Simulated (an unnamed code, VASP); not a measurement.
# One calculation of ZrS, two programs

POSCAR

```
ZrS
1.0
    0.0000000000      2.7300000000      2.4150000000
    2.7300000000      0.0000000000      2.4150000000
    2.7300000000      2.7300000000      0.0000000000
Zr S
1 1
Direct
    0.0000000000      0.0000000000      0.0000000000
    0.5000000000      0.5000000000      0.5000000000
```

The input INCAR.step1:

```
SYSTEM = ZrS
  PREC = Accurate
  ENCUT = 550
  ISMEAR = 0
  SIGMA = 0.15
  LREAL = .FALSE.
  LASPH = .TRUE.
  NELM = 120
  NBANDS = 16
  GGA = PE
  ALGO = Normal
  EDIFF = 1E-5
  LWAVE = .TRUE.
  LCHARG = .FALSE.
  GGA_COMPAT = .FALSE.
```

INCAR.step2

```
SYSTEM = ZrS
  PREC = Accurate
  ENCUT = 550
  EDIFF = 1E-6
  ISMEAR = 0
  SIGMA = 0.15
  LREAL = .FALSE.
  LASPH = .TRUE.
  NELM = 120
  ALGO = Normal
  ISIF = 2
  LWAVE = .FALSE.
  LCHARG = .TRUE.
  METAGGA = R2SCAN
  LMIXTAU = .TRUE.
  LELF = .TRUE.
  LVHAR = .TRUE.
  NBANDS = 16
  ISTART = 1
  GGA_COMPAT = .FALSE.
```

Contents of KPOINTS:

```
regular mesh
0
G
  16 16 16
  0 0 0
```

Input for the unnamed code:

```yaml
crystal:
  lattice:
    - [0.0, 2.73, 2.415]
    - [2.73, 0.0, 2.415]
    - [2.73, 2.73, 0.0]
  atoms:
    - { symbol: Zr, position: [0.0, 0.0, 0.0] }
    - { symbol: S, position: [0.5, 0.5, 0.5] }
basis:
  ecutwfc: 500
kpoints:
  mp_grid: { grid: [16, 16, 16] }
hamiltonian:
  xc: r2scan
scf:
  occupations: { method: gaussian, width: 0.15 }
output:
  forces: true
  stress: true
  eigenvalues: true
```

Change from the starting cell: strain +0.040 along x and y, -0.080 along z, atoms carried along.

Alike in both runs: task single point; functional r2SCAN; k mesh 16 × 16 × 16; occupations gaussian, width 0.15 eV; no spin polarisation.

|  | VASP | unnamed code |
| --- | --- | --- |
| version | VASP 6.6.1 | unnamed code |
| potentials or method | VASP PAW PBE potentials, release 64 (Zr_sv, S) | scalar-relativistic, plane waves, PAW |
| plane-wave cutoff (eV) | 550 | 500 |
| valence electrons in the cell | 18 | 18 |

VASP gave:

| Property | Result |
| --- | --- |
| gap on the k mesh at the Fermi level (eV) | none |
| pressure (GPa) | 4.5 |
| traceless stress, the component that is largest in VASP (GPa) | 28.23 |

Problem. What did the unnamed code give for the same quantities?

Solution. gap on the k mesh at the Fermi level (eV): none; pressure (GPa): 4.5; traceless stress, the component that is largest in VASP (GPa): 28.15.

VASP's potentials were made for PBE, not for r2SCAN. A gap of «none» marks a metal or a gap that the smearing closes.

Time and hardware:

|  | unnamed code | VASP |
| --- | --- | --- |
| wall time | 14 s | not given |
| run on | 1 thread | 1 core |
| processor | Intel Xeon 6975P-C (Granite Rapids) | virtual AMD Turin |
| launch command | `dft run input.yaml --threads 1 --pin off --max-ram 2560MiB --backend cpu --events-out ev --progress --plain --runs-dir out` | `mpirun -np 1 vasp_std > vasp.out` |

Each time is that of a single run on a shared host, so it is rough. A run may also have computed things that aren't shown. The unnamed code was a development build.
